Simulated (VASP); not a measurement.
# BiIr in VASP: a series of runs, part 2 of 2

VASP 6.6.1. Earlier steps stand in the parts before.

## Step 4: Single point, PBE (atom 2 (Bi) moved 0.02 Å along z)

File INCAR:

```
PREC = Accurate ; ENCUT = 500
EDIFF = 1E-6 ; ISMEAR = 0
SIGMA = 0.05 ; LREAL = F
LASPH = T ; NELM = 120
ALGO = Normal ; ISIF = 2
LWAVE = F ; LCHARG = T
GGA = PE ; LELF = T
LVHAR = T ; NBANDS = 19
GGA_COMPAT = F
```

File KPOINTS:

```
regular mesh
0
Gamma
  10 10 10
```

File POSCAR:

```
BiIr
1.0
    0.0000000000      3.0674769725      3.0674769725
    3.0674769725      0.0000000000      3.0674769725
    3.0674769725      3.0674769725      0.0000000000
Ir Bi
1 1
Direct
    0.0000000000      0.0000000000      0.0000000000
    0.2532600082      0.2532600082      0.2467399918
```

Potentials or basis: VASP PAW PBE potentials, release 64 (Ir, Bi_d).

Launch:

```
> cat potpaw_PBE.64/Ir/POTCAR potpaw_PBE.64/Bi_d/POTCAR > POTCAR
> mpirun -np 1 vasp_std > vasp.out
```

OUTCAR:

```text
PREC = Accurate
   ENCUT = 500
   EDIFF = 1E-6
   ISMEAR = 0
   LREAL = F
   LASPH = T
   NELM = 120
   ISIF = 2
   GGA = PE

 ion  position               nearest neighbor table
   1  0.000  0.000  0.000-   2 2.65   2 2.65   2 2.67   2 2.67
   2  0.253  0.253  0.247-   1 2.65   1 2.65   1 2.67   1 2.67

  LATTYP: Found a face centered cubic cell.
 ALAT       =     6.1349539450

  Lattice vectors:

 A1 = (   0.0000000000,   3.0674769725,   3.0674769725)
 A2 = (   3.0674769725,   0.0000000000,   3.0674769725)
 A3 = (   3.0674769725,   3.0674769725,   0.0000000000)

Analysis of symmetry for initial positions (statically):
=====================================================================
 Subroutine PRICEL returns:
 Original cell was already a primitive cell.

 Routine SETGRP: Setting up the symmetry group for a
 face centered cubic supercell.

 Subroutine GETGRP returns: Found  4 space group operations
 (whereof  4 operations were pure point group operations)
 out of a pool of 48 trial point group operations.

The static configuration has the point symmetry C_2v.

Analysis of symmetry for dynamics (positions and initial velocities):
=====================================================================
 Subroutine PRICEL returns:
 Original cell was already a primitive cell.

 Routine SETGRP: Setting up the symmetry group for a
 face centered cubic supercell.

 Subroutine GETGRP returns: Found  4 space group operations
 (whereof  4 operations were pure point group operations)
 out of a pool of 48 trial point group operations.

The dynamic configuration has the point symmetry C_2v.

 Subroutine INISYM returns: Found  4 space group operations
 (whereof  4 operations are pure point group operations),
 and found     1 'primitive' translations

----------------------------------------------------------------------------------------

                                     Primitive cell

  volume of cell :      57.7263

  direct lattice vectors                    reciprocal lattice vectors
     0.000000000  3.067476973  3.067476973    -0.163000409  0.163000409  0.163000409
     3.067476973  0.000000000  3.067476973     0.163000409 -0.163000409  0.163000409
     3.067476973  3.067476973  0.000000000     0.163000409  0.163000409 -0.163000409

  length of vectors
     4.338067537  4.338067537  4.338067537     0.282324989  0.282324989  0.282324989

  position of ions in fractional coordinates (direct lattice)
     0.000000000  0.000000000  0.000000000
     0.253260008  0.253260008  0.246739992

  ion indices of the primitive-cell ions
   primitive index   ion index
                 1           1
                 2           2

----------------------------------------------------------------------------------------

 KPOINTS: regular mesh

Automatic generation of k-mesh.
 Grid dimensions read from file:
 generate k-points for:   10   10   10

 Generating k-lattice:

  Cartesian coordinates                     Fractional coordinates (reciprocal lattice)
    -0.016300041  0.016300041  0.016300041     0.100000000  0.000000000  0.000000000
     0.016300041 -0.016300041  0.016300041     0.000000000  0.100000000  0.000000000
     0.016300041  0.016300041 -0.016300041     0.000000000  0.000000000  0.100000000

  Length of vectors
     0.028232499  0.028232499  0.028232499

  Shift w.r.t. Gamma in fractional coordinates (k-lattice)
     0.000000000  0.000000000  0.000000000

 Subroutine IBZKPT returns following result:
 ===========================================

 Found    171 irreducible k-points:

 Following reciprocal coordinates:
            Coordinates               Weight
  0.000000  0.000000  0.000000      1.000000
  0.100000  0.000000  0.000000      4.000000
  0.000000  0.000000  0.100000      4.000000
  0.200000  0.000000  0.000000      4.000000
  0.000000  0.000000  0.200000      4.000000
  0.300000  0.000000  0.000000      4.000000
[... 16 lines left out ...]
  0.000000  0.400000  0.100000      8.000000
  0.100000  0.000000  0.400000      8.000000
 [... further k-points ...]
   k-points           NKPTS =    171   k-points in BZ     NKDIM =    171   number of bands    NBANDS=     19
   number of dos      NEDOS =    301   number of ions     NIONS =      2
   total plane-waves  NPLWV =  32768
   dimension x,y,z NGX =    32 NGY =   32 NGZ =   32
   dimension x,y,z NGXF=    64 NGYF=   64 NGZF=   64
   ions per type =               1   1
   NGX,Y,Z   is equivalent  to a cutoff of  12.26, 12.26, 12.26 a.u.
   NGXF,Y,Z  is equivalent  to a cutoff of  24.53, 24.53, 24.53 a.u.
 SYSTEM =  unknown system
   PREC   = accura    normal or accurate (medium, high low for compatibility)
   ISTART =      0    job   : 0-new  1-cont  2-samecut
   ICHARG =      2    charge: 1-file 2-atom 10-const
   ISPIN  =      1    spin polarized calculation?
   LNONCOLLINEAR =      F non collinear calculations
   LSORBIT =      F    spin-orbit coupling
   LASPH  =      T    aspherical Exc in radial PAW
   ENCUT  =  500.0 eV  36.75 Ry    6.06 a.u.   7.91  7.91  7.91*2*pi/ulx,y,z
   NELM   =    120;   NELMIN=  2; NELMDL= -5     # of ELM steps
   EDIFF  = 0.1E-05   stopping-criterion for ELM
   LREAL  =      F    real-space projection
   EDIFFG = 0.1E-04   stopping-criterion for IOM
   NSW    =      0    number of steps for IOM
   IBRION =     -1    ionic relax: 0-MD 1-quasi-New 2-CG
   NFREE  =      0    steps in history (QN), initial steepest desc. (CG)
   ISIF   =      2    stress and relaxation
   ISYM   =      2    0-nonsym 1-usesym 2-fastsym
   POTIM  = 0.5000    time-step for ionic-motion
   TEBEG  =    0.0;   TEEND  =   0.0 temperature during run
   PSTRESS=    0.0 pullay stress
   NELECT =      24.0000    total number of electrons
   NUPDOWN=      -1.0000    fix difference up-down
   EMIN   =  10.00;   EMAX   =-10.00  energy-range for DOS
   EFERMI =   0.00;   METHOD = LEGACY
   ISMEAR =     0;   SIGMA  =   0.05  broadening in eV -4-tet -1-fermi 0-gaus
   EFERMI_NEDOS =   21; number of points for ismear=-14 and -15
   IALGO  =     38    algorithm
   IMIX   =      4    mixing-type and parameters
     AMIX     =   0.40;   BMIX     =  1.00
     AMIX_MAG =   1.60;   BMIX_MAG =  1.00
  volume/ion in A,a.u.               =      28.86       194.78
  Fermi-wavevector in a.u.,A,eV,Ry     =   1.221858  2.308976 20.312628  1.492936
  Thomas-Fermi vector in A             =   2.357025
   LORBIT       =      0    0 simple, 1 ext, 2 COOP (PROOUT), +10 PAW based schemes
   GGA     = PE    functional components
   LHFCALC =     F    Hartree Fock is set to
   AEXX    =    0.0000 exact exchange contribution
   IVDW    =     0    specifies the selected vdW correction
   LEPSILON=     F    determine dielectric tensor
   LRPA    =     F    only Hartree local field effects (RPA)
 non-spin polarized calculation
 Gauss-broadening in eV      SIGMA  =   0.05
  energy-cutoff  :      500.00
  volume of cell :       57.73
 maximum number of plane-waves:      1477
   NGX = 15   NGY = 15   NGZ = 15

 number of electron      23.9999999 magnetization

 Free energy of the ion-electron system (eV)
  ---------------------------------------------------
  ext. energy  EPLUGINS =         0.00000000
  ---------------------------------------------------
  free energy    TOTEN  =       -11.43798870 eV

  energy without entropy =      -11.43660475  energy(sigma->0) =      -11.43729672

 E-fermi :   5.2226     XC(G=0):  -9.9151

 val. band max:        5.2165864316   @ k =   0.0000   0.0000   0.3000
 cond. band min:       5.2373430182   @ k =   0.3000   0.1000   0.4000
 fundamental gap:      0.0207565866
 Fermi energy:         5.2226432870

 k-point     1 :       0.0000    0.0000    0.0000
  band No.  band energies     occupation
      1     -17.3665      2.00000
      2     -17.3663      2.00000
      3     -17.3659      2.00000
      4     -17.3228      2.00000
      5     -17.3227      2.00000
      6      -6.7244      2.00000
[... 11 lines left out ...]
     18      11.9571      0.00000
     19      13.3702      0.00000
[... 485 lines left out ...]
 k-point    24 :       0.1000    0.0000    0.4000
  band No.  band energies     occupation
      1     -17.3762      2.00000
      2     -17.3658      2.00000
      3     -17.3628      2.00000
      4     -17.3196      2.00000
      5     -17.3171      2.00000
      6      -5.9250      2.00000
[... 11 lines left out ...]
     18      13.7528      0.00000
     19      15.1720      0.00000

 [... further k-points ...]

------------------------ aborting loop because EDIFF is reached ----------------------------------------

  FORCE on cell =-STRESS in cart. coord.  units (eV):
  Direction    XX          YY          ZZ          XY          YZ          ZX
  --------------------------------------------------------------------------------------
  -------------------------------------------------------------------------------------
  Total        0.0398215      0.0398215      0.0333527     -0.2780544      0.0000000      0.0000000
  in kB        1.1052343      1.1052343      0.9256956     -7.7173188      0.0000000      0.0000000
  external PRESSURE =       1.0453880 kB  Pullay stress =       0.0000000 kB

 VOLUME and BASIS-vectors are now :
 -----------------------------------------------------------------------------
  energy-cutoff  :      500.00
  volume of cell :       57.73
      direct lattice vectors                 reciprocal lattice vectors
     0.000000000  3.067476973  3.067476973    -0.163000409  0.163000409  0.163000409
     3.067476973  0.000000000  3.067476973     0.163000409 -0.163000409  0.163000409
     3.067476973  3.067476973  0.000000000     0.163000409  0.163000409 -0.163000409

 POSITION                                       TOTAL-FORCE (eV/Angst)
 -----------------------------------------------------------------------------------
      0.00000      0.00000      0.00000         0.000000      0.000000      0.197865
      1.53374      1.53374      1.55374         0.000000      0.000000     -0.197865
 -----------------------------------------------------------------------------------
    total drift:                                0.000000      0.000000      0.000454

  FREE ENERGIE OF THE ION-ELECTRON SYSTEM (eV)
  ---------------------------------------------------
  free  energy   TOTEN  =       -11.4379887005 eV

  energy  without entropy=      -11.4366047487  energy(sigma->0) =      -11.43729672
```

OSZICAR:

```text
N       E                     dE             d eps       ncg     rms          rms(c)
DAV:   1     0.229970383928E+03    0.22997E+03   -0.11852E+04  6504   0.136E+03
DAV:   2     0.550027649484E+01   -0.22447E+03   -0.21624E+03  6498   0.387E+02
DAV:   3    -0.110822031840E+02   -0.16582E+02   -0.16446E+02  7667   0.117E+02
DAV:   4    -0.115269452090E+02   -0.44474E+00   -0.44443E+00  7674   0.200E+01
DAV:   5    -0.115440876627E+02   -0.17142E-01   -0.17142E-01  8962   0.367E+00    0.543E+00
DAV:   6    -0.114702802482E+02    0.73807E-01   -0.14488E-01  7822   0.387E+00    0.264E+00
DAV:   7    -0.114443766927E+02    0.25904E-01   -0.70701E-02  8894   0.245E+00    0.126E+00
DAV:   8    -0.114378163219E+02    0.65604E-02   -0.31052E-02  7254   0.158E+00    0.153E-01
DAV:   9    -0.114379039869E+02   -0.87665E-04   -0.20231E-03  8193   0.512E-01    0.493E-02
DAV:  10    -0.114379698754E+02   -0.65888E-04   -0.11631E-04  7185   0.113E-01    0.194E-02
DAV:  11    -0.114379880715E+02   -0.18196E-04   -0.19213E-05  7050   0.340E-02    0.309E-03
DAV:  12    -0.114379887005E+02   -0.62895E-06   -0.11410E-06  7371   0.733E-03
   1 F= -.11437989E+02 E0= -.11437297E+02  d E =-.138395E-02
```

stdout:

```text
POSCAR found type information on POSCAR IrBi
 POSCAR found :  2 types and       2 ions
 scaLAPACK will be used
 LDA part: xc-table for (Slater+PW92), standard interpolation
 POSCAR, INCAR and KPOINTS ok, starting setup
 FFT: planning ... GRIDC
 FFT: planning ... GRID_SOFT
 FFT: planning ... GRID
 WAVECAR not read
 entering main loop
```

Run time: 43 s. Hardware: 1 thread of Intel Xeon 6975P-C (Granite Rapids), shared host; peak memory 0.31 GiB.

What came out:

```
Free energy            : -11.4380 eV
Pressure               : 0.1 GPa
Largest force          : 0.198 eV/Å
Band gap on the k mesh : zero (bands 12 and 13 overlap by 2.80 eV)
```

Forces on the atoms (eV/Å):
```
Ir   0.000  0.000  0.198
Bi   0.000  0.000 -0.198
```

Levels at points of the mesh, in eV from the Fermi level:
| k point | band 9 | band 10 | band 11 | band 12 | band 13 | band 14 | band 15 | band 16 |
| --- | --- | --- | --- | --- | --- | --- | --- | --- |
| (0.00, 0.00, 0.00) | -3.33 | -1.52 | -1.52 | 2.26 | 4.81 | 4.83 | 4.84 | 6.70 |
| (0.50, 0.00, 0.00) | -3.04 | -1.46 | -1.44 | -1.31 | 2.46 | 2.53 | 3.71 | 8.03 |
| (0.00, 0.00, 0.50) | -3.08 | -1.45 | -1.43 | -1.28 | 2.51 | 2.57 | 3.68 | 8.02 |
| (0.50, 0.50, 0.00) | -2.24 | -1.62 | -1.41 | -1.27 | 0.03 | 0.08 | 4.87 | 5.29 |
| (0.00, 0.50, 0.50) | -2.27 | -1.62 | -1.41 | -1.27 | 0.05 | 0.05 | 4.87 | 5.29 |

Caveat: the cell differs from its parent crystal (atom 2 (Bi) moved 0.02 Å along z); spin-orbit coupling is left out, which moves the levels of the heavy elements.

## Step 5: Overview

| level | cell | cutoff (eV) | gap on the mesh (eV) | pressure (GPa) |
| --- | --- | --- | --- | --- |
| PBE | a = 4.478 Å, angles 60.0°, 2 atoms, atomic positions A | 500 | none | -6.3 |
| r2SCAN | a = 4.338 Å, angles 60.0°, 2 atoms, atomic positions A | 550 | none | -2.2 |
| PBE | a = 4.338 Å, angles 60.0°, 2 atoms, atomic positions B | 500 | none | 0.1 |

Alike in all rows: task single point; potentials or basis VASP PAW PBE potentials, release 64 (Ir, Bi_d); no spin polarisation; k mesh 10 × 10 × 10; smearing gaussian 0.05 eV.

Caveats: spin-orbit coupling is left out, which moves the levels of the heavy elements; the cell stands under tension (at least some runs); the PAW data sets were made with another functional, which shifts forces and pressure a little (at least some runs).

Absolute energies hang on the potentials; compare differences alone.

The gap in the log of VASP goes by the Fermi energy; the results here count the filled bands.